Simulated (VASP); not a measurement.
# SnS (Pnma) in VASP: notebook, part 2 of 2

VASP 6.6.1.

**4. Single point, PBEsol**

Input file INCAR:

```
SYSTEM = SnS
PREC = Accurate
ENCUT = 500
EDIFF = 1E-6
ISMEAR = -1
SIGMA = 0.05
LREAL = .FALSE.
LASPH = .TRUE.
NELM = 120
ALGO = Normal
ISIF = 2
LWAVE = .FALSE.
LCHARG = .TRUE.
GGA = PS
LELF = .TRUE.
LVHAR = .TRUE.
NBANDS = 50
GGA_COMPAT = .FALSE.
```

Input file KPOINTS:

```
regular mesh
0
G
  3 7 6
  0 0 0
```

Input file POSCAR:

```
SnS
1.0
   11.2000000000      0.0000000000      0.0000000000
    0.0000000000      3.9870000000      0.0000000000
    0.0000000000      0.0000000000      4.3340000000
Sn S
4 4
Direct
    0.8806000000      0.7500000000      0.8802000000
    0.6194000000      0.2500000000      0.3802000000
    0.3806000000      0.7500000000      0.6198000000
    0.1194000000      0.2500000000      0.1198000000
    0.1492000000      0.7500000000      0.5207000000
    0.3508000000      0.2500000000      0.0207000000
    0.6492000000      0.7500000000      0.9793000000
    0.8508000000      0.2500000000      0.4793000000
```

Started as:

```console
cat potpaw_PBE.64/Sn_d/POTCAR potpaw_PBE.64/S/POTCAR > POTCAR
mpirun -np 1 vasp_std > vasp.out
```

Run time: 7 min. Hardware: 1 thread of Oxide Virtual Turin-like, shared host; peak memory 0.35 GiB.

The run converged. Its results:

```yaml
Free_energy: -38.3596 eV
Pressure: -0.8 GPa
Largest_force: 0.073 eV/Å
Band_gap_on_the_k_mesh: 0.89 eV (least direct gap 0.94 eV)
```

Forces on the atoms (eV/Å):
```
Sn   0.042  0.000  0.029
Sn  -0.042  0.000  0.029
Sn   0.042  0.000 -0.029
Sn  -0.042  0.000 -0.029
S   -0.064  0.000  0.034
S    0.064  0.000  0.034
S   -0.064  0.000 -0.034
S    0.064  0.000 -0.034
```

Stress tensor (GPa, compression positive):
```
-0.64  0.00  0.00
 0.00 -0.86  0.00
 0.00  0.00 -0.94
```

Levels at points of the mesh, in eV from the valence-band top:
| k point | band 38 | band 39 | band 40 | band 41 | band 42 | band 43 |
| --- | --- | --- | --- | --- | --- | --- |
| (0.00, 0.00, 0.00) | -1.12 | -0.72 | -0.46 | 0.94 | 2.90 | 2.94 |
| (0.00, 0.00, 0.50) | -0.93 | -0.04 | -0.04 | 1.50 | 1.50 | 2.01 |

Caveat: the PAW data sets were made with another functional, which shifts forces and pressure a little; spin-orbit coupling is left out, which moves the levels of the heavy elements.

**5. Single point, RPBE+D3(BJ)**

Input file INCAR:

```
SYSTEM = SnS
  PREC = Accurate
  ENCUT = 500
  EDIFF = 1E-6
  ISMEAR = -1
  SIGMA = 0.05
  LREAL = .FALSE.
  LASPH = .TRUE.
  NELM = 120
  ALGO = Normal
  ISIF = 2
  LWAVE = .FALSE.
  LCHARG = .TRUE.
  GGA = RP
  IVDW = 12
  LELF = .TRUE.
  LVHAR = .TRUE.
  NBANDS = 50
  GGA_COMPAT = .FALSE.
```

Input file KPOINTS:

```
Automatic mesh
0
G
  3 7 6
  0 0 0
```

POSCAR is that of step 4.

Started as:

```console
cat potpaw_PBE.64/Sn_d/POTCAR potpaw_PBE.64/S/POTCAR > POTCAR
mpirun -np 1 vasp_std > vasp.out
```

Wall time 5.5 min (1 thread of Oxide Virtual Turin-like, shared host); peak memory 0.36 GiB.

It converged, with:

| Item | Value |
| --- | --- |
| Free energy | -43.8238 eV |
| Pressure | -9.3 GPa |
| Largest force | 0.264 eV/Å |
| Band gap on the k mesh | 0.98 eV (least direct gap 1.05 eV) |
| Dispersion energy per atom | -1.403 eV |

Forces on the atoms (eV/Å):
```
Sn   0.158  0.000  0.211
Sn  -0.158  0.000  0.211
Sn   0.158  0.000 -0.211
Sn  -0.158  0.000 -0.211
S   -0.090  0.000  0.188
S    0.090  0.000  0.188
S   -0.090  0.000 -0.188
S    0.090  0.000 -0.188
```

Stress tensor (GPa, compression positive):
```
-9.04  0.00  0.00
 0.00 -9.52  0.00
 0.00  0.00 -9.36
```

Levels at points of the mesh, in eV from the valence-band top:
```tsv
k point	band 36	band 37	band 38	band 39	band 40	band 41	band 42	band 43	band 44	band 45
(0.00, 0.00, 0.00)	-2.13	-1.91	-1.14	-0.78	-0.51	1.01	3.01	3.05	3.11	3.42
(0.00, 0.00, 0.50)	-1.79	-0.93	-0.93	-0.03	-0.03	1.58	1.58	2.07	2.07	2.25
```

Caveat: the cell stands under tension; the dispersion term is far too large for a dense solid, which distorts pressure and volume; the PAW data sets were made with another functional, which shifts forces and pressure a little; spin-orbit coupling is left out, which moves the levels of the heavy elements. A k mesh can miss the band edges.

**6. Single point, PBE exchange alone**

Input file INCAR:

```
SYSTEM = SnS
PREC = Accurate
ENCUT = 500
EDIFF = 1E-6
ISMEAR = -1
SIGMA = 0.05
LREAL = .FALSE.
LASPH = .TRUE.
NELM = 120
ALGO = Normal
ISIF = 2
LWAVE = .FALSE.
LCHARG = .FALSE.
GGA = PE
ALDAC = 0.0
AGGAC = 0.0
NBANDS = 50
GGA_COMPAT = .FALSE.
```

KPOINTS is that of step 5.

POSCAR is that of step 5.

Potentials or basis: VASP PAW PBE potentials, release 64 (Sn_d, S).

Started as:

```console
cat potpaw_PBE.64/Sn_d/POTCAR potpaw_PBE.64/S/POTCAR > POTCAR
mpirun -np 1 vasp_std > vasp.out
```

OUTCAR:

```text
SYSTEM = SnS
   PREC = Accurate
   ENCUT = 500
   EDIFF = 1E-6
   ISMEAR = -1
   LREAL = .FALSE.
   LASPH = .TRUE.
   NELM = 120
   ISIF = 2
   GGA = PE

 ion  position               nearest neighbor table
   1  0.881  0.750  0.880-   7 2.63   8 2.67   8 2.67   4 3.49   4 3.49
   2  0.619  0.250  0.380-   8 2.63   7 2.67   7 2.67   3 3.49   3 3.49
   3  0.381  0.750  0.620-   5 2.63   6 2.67   6 2.67   2 3.49   2 3.49
   4  0.119  0.250  0.120-   6 2.63   5 2.67   5 2.67   1 3.49   1 3.49
   5  0.149  0.750  0.521-   3 2.63   4 2.67   4 2.67
   6  0.351  0.250  0.021-   4 2.63   3 2.67   3 2.67
   7  0.649  0.750  0.979-   1 2.63   2 2.67   2 2.67
   8  0.851  0.250  0.479-   2 2.63   1 2.67   1 2.67

  LATTYP: Found a simple orthorhombic cell.
 ALAT       =     3.9870000000
 B/A-ratio  =     1.0870328568
 C/A-ratio  =     2.8091296714

  Lattice vectors:

 A1 = (   0.0000000000,   3.9870000000,   0.0000000000)
[... 194 lines left out ...]
 cond. band min:       8.6956743359   @ k =   0.0000   0.0000   0.0000
 fundamental gap:      1.0987847266
 Fermi energy:         8.1683037667

 k-point     1 :       0.0000    0.0000    0.0000
  band No.  band energies     occupation
      1     -13.4228      2.00000
      2     -13.4048      2.00000
      3     -13.4003      2.00000
      4     -13.3927      2.00000
      5     -13.3889      2.00000
      6     -13.3835      2.00000
[... 1261 lines left out ...]
     49      12.9118      0.00000
     50      13.1407      0.00000

 [... further k-points ...]

------------------------ aborting loop because EDIFF is reached ----------------------------------------

  FORCE on cell =-STRESS in cart. coord.  units (eV):
  Direction    XX          YY          ZZ          XY          YZ          ZX
  --------------------------------------------------------------------------------------
  -------------------------------------------------------------------------------------
  Total       15.7160904     15.4793036     14.8847427      0.0000000      0.0000000      0.0000000
  in kB      130.1073809    128.1471158    123.2249775      0.0000000      0.0000000      0.0000000
  external PRESSURE =     127.1598248 kB  Pullay stress =       0.0000000 kB

 VOLUME and BASIS-vectors are now :
 -----------------------------------------------------------------------------
  energy-cutoff  :      500.00
  volume of cell :      193.53
      direct lattice vectors                 reciprocal lattice vectors
    11.200000000  0.000000000  0.000000000     0.089285714  0.000000000  0.000000000
     0.000000000  3.987000000  0.000000000     0.000000000  0.250815149  0.000000000
     0.000000000  0.000000000  4.334000000     0.000000000  0.000000000  0.230733733

 POSITION                                       TOTAL-FORCE (eV/Angst)
 -----------------------------------------------------------------------------------
      9.86272      2.99025      3.81479         0.379644     -0.000000      0.236445
      6.93728      0.99675      1.64779        -0.379644      0.000000      0.236445
      4.26272      2.99025      2.68621         0.379644     -0.000000     -0.236445
      1.33728      0.99675      0.51921        -0.379644      0.000000     -0.236445
      1.67104      2.99025      2.25671        -0.284714      0.000000      0.243969
      3.92896      0.99675      0.08971         0.284714     -0.000000      0.243969
      7.27104      2.99025      4.24429        -0.284714      0.000000     -0.243969
      9.52896      0.99675      2.07729         0.284714      0.000000     -0.243969
 -----------------------------------------------------------------------------------
    total drift:                                0.000000     -0.000000      0.000000

  FREE ENERGIE OF THE ION-ELECTRON SYSTEM (eV)
  ---------------------------------------------------
  free  energy   TOTEN  =       -25.0963357600 eV

  energy  without entropy=      -25.0963343537  energy(sigma->0) =      -25.09633506
```

OSZICAR:

```text
N       E                     dE             d eps       ncg     rms          rms(c)
DAV:   1     0.908577330264E+03    0.90858E+03   -0.36040E+04  3472   0.208E+03
DAV:   2     0.139464945850E+03   -0.76911E+03   -0.74210E+03  3216   0.609E+02
DAV:   3    -0.148396349642E+02   -0.15430E+03   -0.14712E+03  3830   0.211E+02
DAV:   4    -0.262605060040E+02   -0.11421E+02   -0.11215E+02  3806   0.582E+01
DAV:   5    -0.267160906094E+02   -0.45558E+00   -0.45427E+00  3946   0.122E+01    0.121E+01
DAV:   6    -0.250249469506E+02    0.16911E+01   -0.36373E+00  4466   0.101E+01    0.846E+00
DAV:   7    -0.250901140966E+02   -0.65167E-01   -0.12741E+00  4220   0.398E+00    0.400E+00
DAV:   8    -0.250973894309E+02   -0.72753E-02   -0.12359E-01  4368   0.229E+00    0.503E-01
DAV:   9    -0.250955297583E+02    0.18597E-02   -0.21039E-02  4266   0.958E-01    0.192E-01
DAV:  10    -0.250960967369E+02   -0.56698E-03   -0.23008E-03  3922   0.212E-01    0.114E-01
DAV:  11    -0.250963484766E+02   -0.25174E-03   -0.66454E-04  4234   0.164E-01    0.551E-02
DAV:  12    -0.250963305649E+02    0.17912E-04   -0.11151E-04  4198   0.678E-02    0.120E-02
DAV:  13    -0.250963350522E+02   -0.44874E-05   -0.15037E-05  3594   0.210E-02    0.402E-03
DAV:  14    -0.250963357600E+02   -0.70775E-06   -0.21854E-06  2756   0.878E-03
   1 F= -.25096336E+02 E0= -.25096335E+02  d E =-.140628E-05
```

Run time: 5.8 min. Hardware: 1 thread of Oxide Virtual Turin-like, shared host; peak memory 0.35 GiB.

Results:

```
Free energy            : -25.0963 eV
Pressure               : 12.7 GPa
Largest force          : 0.447 eV/Å
Band gap on the k mesh : 1.10 eV (least direct gap 1.22 eV)
```

Forces in eV/Å, atoms in the order of the input:
```
Sn   0.380  0.000  0.236
Sn  -0.380  0.000  0.236
Sn   0.380  0.000 -0.236
Sn  -0.380  0.000 -0.236
S   -0.285  0.000  0.244
S    0.285  0.000  0.244
S   -0.285  0.000 -0.244
S    0.285  0.000 -0.244
```

Levels at points of the mesh, in eV from the valence-band top:
```csv
k point,band 38,band 39,band 40,band 41,band 42,band 43
"(0.00, 0.00, 0.00)",-1.12,-0.71,-0.47,1.10,3.19,3.20
"(0.00, 0.00, 0.50)",-0.85,-0.02,-0.02,1.67,1.67,2.13
```

Caveat: the cell stands under pressure; spin-orbit coupling is left out, which moves the levels of the heavy elements.

**7. The runs side by side**

| level | cell | gap on the mesh (eV) | pressure (GPa) | largest force (eV/Å) |
| --- | --- | --- | --- | --- |
| BLYP | a = 11.200, b = 3.987, c = 4.334 Å, 8 atoms | 1.10 | 6.7 | 0.20 |
| BLYP | a = 11.274, b = 4.013, c = 4.363 Å, 8 atoms | 1.16 | 5.3 | 0.11 |
| PBEsol | a = 11.200, b = 3.987, c = 4.334 Å, 8 atoms | 0.89 | -0.8 | 0.07 |
| RPBE+D3(BJ) | a = 11.200, b = 3.987, c = 4.334 Å, 8 atoms | 0.98 | -9.3 | 0.26 |
| PBE exchange alone | a = 11.200, b = 3.987, c = 4.334 Å, 8 atoms | 1.10 | 12.7 | 0.45 |

Alike in all rows: task single point; potentials or basis VASP PAW PBE potentials, release 64 (Sn_d, S); no spin polarisation; k mesh 3 × 7 × 6; cutoff (eV) 500; smearing fermi-dirac 0.05 eV.

On the cell as given the gap runs from 0.89 eV (PBEsol) to 1.10 eV (PBE exchange alone). The pressure there spans -9.3 GPa (RPBE+D3(BJ)) to 12.7 GPa (PBE exchange alone); a positive pressure means that this level wants a larger cell, a negative one a smaller.

Caveats: spin-orbit coupling is left out, which moves the levels of the heavy elements; the PAW data sets were made with another functional, which shifts forces and pressure a little (at least some runs); the cell stands under pressure (at least some runs); the cell stands under tension (at least some runs); the dispersion term is far too large for a dense solid, which distorts pressure and volume (at least some runs).

Total energies depend on the potentials used, so only differences within one code and one set of settings carry meaning.

**8. Against experiment**

Step 4. A measured gap of SnS is 1.09 eV (indirect; 300 K; “Linear dichroism of the optical properties of SnS and SnSe van der Waals crystals”, 2024, arxiv:2409.17412); the calculated 0.89 eV misses it by -0.20 eV. 3 values of this kind are on record (1.09 to 1.23 eV); this one was drawn at random among those near their median. Spin-orbit coupling on Sn is left out. The value is that of PBEsol on a finite k mesh, which can miss the band edges, without temperature or zero-point motion. Semilocal functionals fall short of measured gaps as a rule.
